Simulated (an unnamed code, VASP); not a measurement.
One calculation of Si16HC16, two programs

```
Si C H
1.0
     6.18824    0.00000    0.00000
    -3.09412   -5.35917    0.00000
     0.00000    0.00000  -10.12934
Si C H
16 16 1
Direct
  0.16622 0.33480 0.06287
  0.66751 0.33742 0.06343
  0.16353 0.83346 0.06345
  0.66769 0.83332 0.06348
  0.83260 0.16796 0.56352
  0.33303 0.16789 0.56351
  0.83283 0.66809 0.56349
  0.33297 0.66830 0.56351
  0.99971 0.50125 0.31398
  0.49890 0.50114 0.31396
  0.99987 0.00214 0.31395
  0.49960 0.00142 0.31417
  0.99990 0.50109 0.81243
  0.49881 0.50102 0.81247
  0.99998 0.00219 0.81248
  0.49959 0.00139 0.81410
  0.16614 0.33494 0.25137
  0.66580 0.33419 0.25256
  0.16686 0.83527 0.25259
  0.66596 0.83512 0.25266
  0.83227 0.16780 0.75132
  0.33325 0.16772 0.75129
  0.83287 0.66815 0.75158
  0.33318 0.66871 0.75133
  0.99970 0.00173 0.50132
  0.49954 0.00137 0.50110
  0.99964 0.50133 0.50129
  0.49922 0.50125 0.50131
  0.00161 0.00533 0.99910
  0.49961 0.00134 0.00167
  0.00150 0.49948 0.99896
  0.49566 0.49937 0.99907
  0.83332 0.66753 0.12514
```

Alike in both runs: functional PBE; k mesh 2 × 2 × 2; occupations gaussian, width 0.01 eV; collinear spin.

The unnamed code relaxed the structure, and its values are those at the end. VASP's run is a single point on that final structure, the one shown.

|  | VASP | unnamed code |
| --- | --- | --- |
| version | VASP 6.6.1 | unnamed code |
| potentials or method | VASP PAW PBE potentials, release 64 (Si, C, H) | scalar-relativistic, plane waves, PAW |
| plane-wave cutoff (eV) | 520 | 420 |
| valence electrons in the cell | 129 | 129 |

```csv
,VASP,unnamed code,unnamed code less VASP
gap on the k mesh at the Fermi level (eV),none,none,-
rms of the force components (eV/Å),0.006,0.004,-0.0016
net moment per atom (μB),0.02,0.02,0.000
size of the moment on the site where the two differ most (μB),0.13,0.19,+0.065
```

Site moments also hang on the region over which each program counts them. A gap of «none» marks a metal or a gap that the smearing closes.

The k mesh is coarse, so the values compare programs but aren't converged.

How long it took:

|  | unnamed code | VASP |
| --- | --- | --- |
| wall time | 80 s | not given |
| run on | 4 threads | 4 cores (one MPI rank each) |
| processor | Arm Neoverse V1 | Intel Xeon Platinum 8488C (Sapphire Rapids) |
| launch command | `dft run input.yaml --threads 4 --pin off --max-ram 10240MiB --backend cpu --events-out ev --progress --plain --runs-dir out` | `mpirun -np 4 vasp_std > vasp.out` |

Each run was timed once on a host shared with other jobs, which can slow it. The unnamed code's time covers its whole relaxation, of 6 steps. The unnamed code was a development build.
